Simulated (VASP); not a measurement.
# ScAl3 (P-6m2) in VASP: single point with PBE

Aim: the single point of ScAl3 with PBE.

Program: VASP 6.6.1. These are calculated values, not measurements. Logs are shortened: lines on timing, memory, paths and dates and some standing lists are left out, and cuts for length are marked.

## (1) The cell of the first run

Symmetry: P-6m2, No. 187, hexagonal system. The conventional cell has a = 3.011 Å, b = 3.011 Å, c = 9.435 Å, α = 90.00°, β = 90.00°, γ = 120.00°. Sc (site symmetry -6m2) has 6 Al at 3.00 Å and 6 Sc at 3.01 Å within 3.9 Å. Within 3.8 Å of Al (site symmetry 3m) lie 9 Al at 2.87 to 3.01 Å and 3 Sc at 3.00 Å. Al (site symmetry -6m2) has 12 Al at 2.87 to 3.01 Å within 3.8 Å.

## (2) Single point, PBE, collinear spin

Input file INCAR:

```
SYSTEM = ScAl3
ALGO = Normal
EDIFF = 1E-6
ENCUT = 500
GGA = PE
GGA_COMPAT = .FALSE.
ISIF = 2
ISMEAR = 0
ISPIN = 2
LASPH = .TRUE.
LCHARG = .FALSE.
LMAXMIX = 4
LORBIT = 11
LREAL = .FALSE.
LWAVE = .FALSE.
MAGMOM = 1 0 0 0
NBANDS = 22
NELM = 200
PREC = Accurate
SIGMA = 0.1
```

Input file KPOINTS:

```
k-points
0
G
  6 6 2
  0 0 0
```

Input file POSCAR:

```
ScAl3
1.0
    3.0106163601      0.0000000000      0.0000000000
   -1.5053081800      2.6072702489      0.0000000000
    0.0000000000      0.0000000000      9.4350894376
Sc Al
1 3
Direct
    0.6666666667      0.3333333333      0.0000000000
    0.3333333333      0.6666666667      0.7414128725
    0.3333333333      0.6666666667      0.2585871275
    0.6666666667      0.3333333333      0.5000000000
```

Potentials or basis: VASP PAW PBE potentials, release 64 (Sc_sv, Al).

The run is started by

```sh
$ cat potpaw_PBE.64/Sc_sv/POTCAR potpaw_PBE.64/Al/POTCAR > POTCAR
$ mpirun -np 1 vasp_std > vasp.out
```

OUTCAR:

```text
SYSTEM = ScAl3
   EDIFF = 1E-6
   ENCUT = 500
   GGA = PE
   ISIF = 2
   ISMEAR = 0
   ISPIN = 2
   LASPH = .TRUE.
   LORBIT = 11
   LREAL = .FALSE.
   NELM = 200
   PREC = Accurate

 ion  position               nearest neighbor table
   1  0.667  0.333  0.000-   2 3.00   3 3.00   2 3.00   3 3.00   2 3.00   3 3.00
   2  0.333  0.667  0.741-   4 2.87   4 2.87   4 2.87   1 3.00   1 3.00   1 3.00
   3  0.333  0.667  0.259-   4 2.87   4 2.87   4 2.87   1 3.00   1 3.00   1 3.00
   4  0.667  0.333  0.500-   2 2.87   3 2.87   2 2.87   3 2.87   2 2.87   3 2.87

  LATTYP: Found a hexagonal cell.
 ALAT       =     3.0106163601
 C/A-ratio  =     3.1339394692

  Lattice vectors:

 A1 = (   3.0106163601,   0.0000000000,   0.0000000000)
 A2 = (  -1.5053081800,   2.6072702489,   0.0000000000)
 A3 = (   0.0000000000,   0.0000000000,   9.4350894376)

Analysis of symmetry for initial positions (statically):
=====================================================================
 Subroutine PRICEL returns:
 Original cell was already a primitive cell.

 Routine SETGRP: Setting up the symmetry group for a
 hexagonal supercell.

 Subroutine GETGRP returns: Found 12 space group operations
 (whereof 12 operations were pure point group operations)
 out of a pool of 24 trial point group operations.

The static configuration has the point symmetry D_3h.

Analysis of symmetry for dynamics (positions and initial velocities):
=====================================================================
 Subroutine PRICEL returns:
 Original cell was already a primitive cell.

 Routine SETGRP: Setting up the symmetry group for a
 hexagonal supercell.

 Subroutine GETGRP returns: Found 12 space group operations
 (whereof 12 operations were pure point group operations)
 out of a pool of 24 trial point group operations.

The dynamic configuration has the point symmetry D_3h.

Analysis of structural, dynamic, and magnetic symmetry:
=====================================================================
 Subroutine PRICEL returns:
 Original cell was already a primitive cell.

 Routine SETGRP: Setting up the symmetry group for a
 hexagonal supercell.

 Subroutine GETGRP returns: Found 12 space group operations
 (whereof 12 operations were pure point group operations)
 out of a pool of 24 trial point group operations.

The overall configuration has the point symmetry D_3h.

 Subroutine INISYM returns: Found 12 space group operations
 (whereof 12 operations are pure point group operations),
 and found     1 'primitive' translations

----------------------------------------------------------------------------------------

                                     Primitive cell

  volume of cell :      74.0606

  direct lattice vectors                    reciprocal lattice vectors
     3.010616360  0.000000000  0.000000000     0.332157897  0.191771451  0.000000000
    -1.505308180  2.607270249  0.000000000     0.000000000  0.383542903  0.000000000
     0.000000000  0.000000000  9.435089438     0.000000000  0.000000000  0.105987337

  length of vectors
     3.010616360  3.010616360  9.435089438     0.383542903  0.383542903  0.105987337

  position of ions in fractional coordinates (direct lattice)
     0.666666667  0.333333333  0.000000000
     0.333333333  0.666666667  0.741412872
     0.333333333  0.666666667  0.258587128
     0.666666667  0.333333333  0.500000000

  ion indices of the primitive-cell ions
   primitive index   ion index
                 1           1
                 2           2
                 3           3
                 4           4

----------------------------------------------------------------------------------------

 KPOINTS: k-points

Automatic generation of k-mesh.
 Grid dimensions read from file:
 generate k-points for:    6    6    2

 Generating k-lattice:

  Cartesian coordinates                     Fractional coordinates (reciprocal lattice)
     0.055359650  0.031961909  0.000000000     0.166666667  0.000000000  0.000000000
     0.000000000  0.063923817  0.000000000     0.000000000  0.166666667  0.000000000
     0.000000000  0.000000000  0.052993668     0.000000000  0.000000000  0.500000000

  Length of vectors
     0.063923817  0.063923817  0.052993668

  Shift w.r.t. Gamma in fractional coordinates (k-lattice)
     0.000000000  0.000000000  0.000000000

 Subroutine IBZKPT returns following result:
 ===========================================

 Found     14 irreducible k-points:

 Following reciprocal coordinates:
            Coordinates               Weight
  0.000000  0.000000  0.000000      1.000000
  0.166667 -0.000000  0.000000      6.000000
  0.333333 -0.000000  0.000000      6.000000
  0.500000 -0.000000  0.000000      3.000000
  0.166667  0.166667  0.000000      6.000000
  0.333333  0.166667  0.000000     12.000000
  0.333333  0.333333  0.000000      2.000000
  0.000000  0.000000  0.500000      1.000000
  0.166667 -0.000000  0.500000      6.000000
  0.333333 -0.000000  0.500000      6.000000
  0.500000 -0.000000  0.500000      3.000000
  0.166667  0.166667  0.500000      6.000000
  0.333333  0.166667  0.500000     12.000000
  0.333333  0.333333  0.500000      2.000000
   k-points           NKPTS =     14   k-points in BZ     NKDIM =     14   number of bands    NBANDS=     22
   number of dos      NEDOS =    301   number of ions     NIONS =      4
   total plane-waves  NPLWV =  40320
   dimension x,y,z NGX =    24 NGY =   24 NGZ =   70
   dimension x,y,z NGXF=    48 NGYF=   48 NGZF=  140
   ions per type =               1   3
   NGX,Y,Z   is equivalent  to a cutoff of  13.25, 13.25, 12.33 a.u.
   NGXF,Y,Z  is equivalent  to a cutoff of  26.51, 26.51, 24.67 a.u.
 SYSTEM =  ScAl3
   PREC   = accura    normal or accurate (medium, high low for compatibility)
   ISTART =      0    job   : 0-new  1-cont  2-samecut
   ICHARG =      2    charge: 1-file 2-atom 10-const
   ISPIN  =      2    spin polarized calculation?
   LNONCOLLINEAR =      F non collinear calculations
   LSORBIT =      F    spin-orbit coupling
   LASPH  =      T    aspherical Exc in radial PAW
   ENCUT  =  500.0 eV  36.75 Ry    6.06 a.u.   5.49  5.49 17.20*2*pi/ulx,y,z
   NELM   =    200;   NELMIN=  2; NELMDL= -5     # of ELM steps
   EDIFF  = 0.1E-05   stopping-criterion for ELM
   LREAL  =      F    real-space projection
   EDIFFG = 0.1E-04   stopping-criterion for IOM
   NSW    =      0    number of steps for IOM
   IBRION =     -1    ionic relax: 0-MD 1-quasi-New 2-CG
   NFREE  =      0    steps in history (QN), initial steepest desc. (CG)
   ISIF   =      2    stress and relaxation
   ISYM   =      2    0-nonsym 1-usesym 2-fastsym
   POTIM  = 0.5000    time-step for ionic-motion
   TEBEG  =    0.0;   TEEND  =   0.0 temperature during run
   PSTRESS=    0.0 pullay stress
   NELECT =      20.0000    total number of electrons
   NUPDOWN=      -1.0000    fix difference up-down
   EMIN   =  10.00;   EMAX   =-10.00  energy-range for DOS
   EFERMI =   0.00;   METHOD = LEGACY
   ISMEAR =     0;   SIGMA  =   0.10  broadening in eV -4-tet -1-fermi 0-gaus
   EFERMI_NEDOS =   21; number of points for ismear=-14 and -15
   IALGO  =     38    algorithm
   IMIX   =      4    mixing-type and parameters
     AMIX     =   0.40;   BMIX     =  1.00
     AMIX_MAG =   1.60;   BMIX_MAG =  1.00
  volume/ion in A,a.u.               =      18.52       124.95
  Fermi-wavevector in a.u.,A,eV,Ry     =   1.058171  1.999652 15.234782  1.119725
  Thomas-Fermi vector in A             =   2.193470
   LORBIT       =     11    0 simple, 1 ext, 2 COOP (PROOUT), +10 PAW based schemes
   GGA     = PE    functional components
   LHFCALC =     F    Hartree Fock is set to
   AEXX    =    0.0000 exact exchange contribution
   IVDW    =     0    specifies the selected vdW correction
   LEPSILON=     F    determine dielectric tensor
   LRPA    =     F    only Hartree local field effects (RPA)
 spin polarized calculation
 Gauss-broadening in eV      SIGMA  =   0.10
  energy-cutoff  :      500.00
  volume of cell :       74.06
 maximum number of plane-waves:      1919
 NGX is ok and might be reduce to    24

 number of electron      20.0000000 magnetization       0.0015632

 Free energy of the ion-electron system (eV)
  ---------------------------------------------------
  ext. energy  EPLUGINS =         0.00000000
  ---------------------------------------------------
  free energy    TOTEN  =       -17.83776765 eV

  energy without entropy =      -17.82821036  energy(sigma->0) =      -17.83298901

 E-fermi :   6.7760     XC(G=0): -10.1100

 val. band max:        6.7750567796   @ k =   0.3333   0.3333   0.0000
 cond. band min:       6.8801517493   @ k =   0.3333   0.1667   0.5000
 fundamental gap:      0.1050949697
 Fermi energy:         6.7760007117

 spin component 1

 k-point     1 :       0.0000    0.0000    0.0000
  band No.  band energies     occupation
      1     -42.4955      1.00000
      2     -21.2310      1.00000
      3     -20.7876      1.00000
      4     -20.7876      1.00000
      5      -3.6207      1.00000
      6      -1.8826      1.00000
[... 323 lines left out ...]
      5       3.1498      1.00000
      6       3.4160      1.00000
[... 14 lines left out ...]
     21      12.2832      0.00000
     22      15.3962      0.00000
 Fermi energy:         6.7760007117

 spin component 2

 k-point     1 :       0.0000    0.0000    0.0000
  band No.  band energies     occupation
      1     -42.4952      1.00000
      2     -21.2306      1.00000
      3     -20.7872      1.00000
      4     -20.7872      1.00000
      5      -3.6205      1.00000
      6      -1.8823      1.00000
[... 324 lines left out ...]
      6       3.4162      1.00000
[... 14 lines left out ...]
     21      12.2837      0.00000
     22      15.3964      0.00000

------------------------ aborting loop because EDIFF is reached ----------------------------------------

  FORCE on cell =-STRESS in cart. coord.  units (eV):
  Direction    XX          YY          ZZ          XY          YZ          ZX
  --------------------------------------------------------------------------------------
  -------------------------------------------------------------------------------------
  Total       -0.0051146     -0.0051146     -0.1456677     -0.0000000      0.0000000     -0.0000000
  in kB       -0.1106465     -0.1106465     -3.1512764     -0.0000000      0.0000000     -0.0000000
  external PRESSURE =      -1.1241898 kB  Pullay stress =       0.0000000 kB

 VOLUME and BASIS-vectors are now :
 -----------------------------------------------------------------------------
  energy-cutoff  :      500.00
  volume of cell :       74.06
      direct lattice vectors                 reciprocal lattice vectors
     3.010616360  0.000000000  0.000000000     0.332157897  0.191771451  0.000000000
    -1.505308180  2.607270249  0.000000000     0.000000000  0.383542903  0.000000000
     0.000000000  0.000000000  9.435089438     0.000000000  0.000000000  0.105987337

 POSITION                                       TOTAL-FORCE (eV/Angst)
 -----------------------------------------------------------------------------------
      1.50531      0.86909      0.00000        -0.000000      0.000000      0.000000
     -0.00000      1.73818      6.99530         0.000000     -0.000000     -0.026247
     -0.00000      1.73818      2.43979         0.000000     -0.000000      0.026247
      1.50531      0.86909      4.71754         0.000000      0.000000      0.000000
 -----------------------------------------------------------------------------------
    total drift:                               -0.000000      0.000000      0.000000

  FREE ENERGIE OF THE ION-ELECTRON SYSTEM (eV)
  ---------------------------------------------------
  free  energy   TOTEN  =       -17.8377676539 eV

  energy  without entropy=      -17.8282103615  energy(sigma->0) =      -17.83298901

 total charge

# of ion       s       p       d       tot
------------------------------------------
    1        2.273   6.130   1.169   9.572
    2        0.448   0.321   0.000   0.769
    3        0.448   0.321   0.000   0.769
    4        0.429   0.316   0.000   0.744
--------------------------------------------------
tot          3.599   7.088   1.169  11.855

 magnetization (x)

# of ion       s       p       d       tot
------------------------------------------
    1        0.000   0.000   0.000   0.000
    2       -0.000   0.000   0.000   0.000
    3       -0.000   0.000   0.000   0.000
    4        0.000   0.000   0.000   0.000
--------------------------------------------------
tot          0.000   0.000   0.000   0.000
```

Run time: 50 s. Hardware: 1 thread of Intel Xeon 8481C, shared host; peak memory 0.23 GiB.

Results:

```yaml
Free_energy: -17.8378 eV
Pressure: -0.1 GPa
Largest_force: 0.026 eV/Å
Band_gap_on_the_k_mesh: zero (filled and empty bands overlap)
Net_moment: 0.00 μB per cell
Valence_electrons_inside_the_program's_atomic_spheres: Sc 9.57; Al 0.77, 0.74 (each value once)
```

Forces on the atoms (eV/Å):
```
Sc   0.000  0.000  0.000
Al   0.000  0.000 -0.026
Al   0.000  0.000  0.026
Al   0.000  0.000  0.000
```

Stress tensor (GPa, compression positive):
```
-0.01  0.00  0.00
 0.00 -0.01  0.00
 0.00  0.00 -0.32
```

Levels at points of the mesh, in eV from the Fermi level:
Spin up:
```tsv
k point	band 6	band 7	band 8	band 9	band 10	band 11	band 12	band 13	band 14	band 15
(0.00, 0.00, 0.00)	-8.66	-6.99	-3.14	-2.57	1.09	1.78	1.78	3.37	3.37	5.25
(0.50, 0.00, 0.00)	-4.86	-3.81	-3.57	-2.35	-1.60	-0.49	-0.37	2.07	2.44	3.31
(0.00, 0.00, 0.50)	-8.98	-6.11	-4.82	-1.09	0.93	1.78	1.78	3.37	3.37	4.20
(0.50, 0.00, 0.50)	-4.86	-4.02	-3.41	-2.50	-1.36	-0.73	0.49	1.15	2.36	2.43
```
Spin down:
| k point | band 8 | band 9 | band 10 | band 11 | band 12 | band 13 |
| --- | --- | --- | --- | --- | --- | --- |
| (0.00, 0.00, 0.00) | -3.14 | -2.57 | 1.09 | 1.78 | 1.78 | 3.37 |
| (0.50, 0.00, 0.00) | -3.57 | -2.35 | -1.60 | -0.49 | -0.37 | 2.07 |
| (0.00, 0.00, 0.50) | -4.82 | -1.08 | 0.93 | 1.78 | 1.78 | 3.37 |
| (0.50, 0.00, 0.50) | -3.41 | -2.50 | -1.36 | -0.73 | 0.49 | 1.15 |

Caveat: the k points lie up to 0.40 Å⁻¹ apart, too coarse for converged energies and pressures of a metal.

The gap in the log of VASP goes by the Fermi energy; the results here count the filled bands.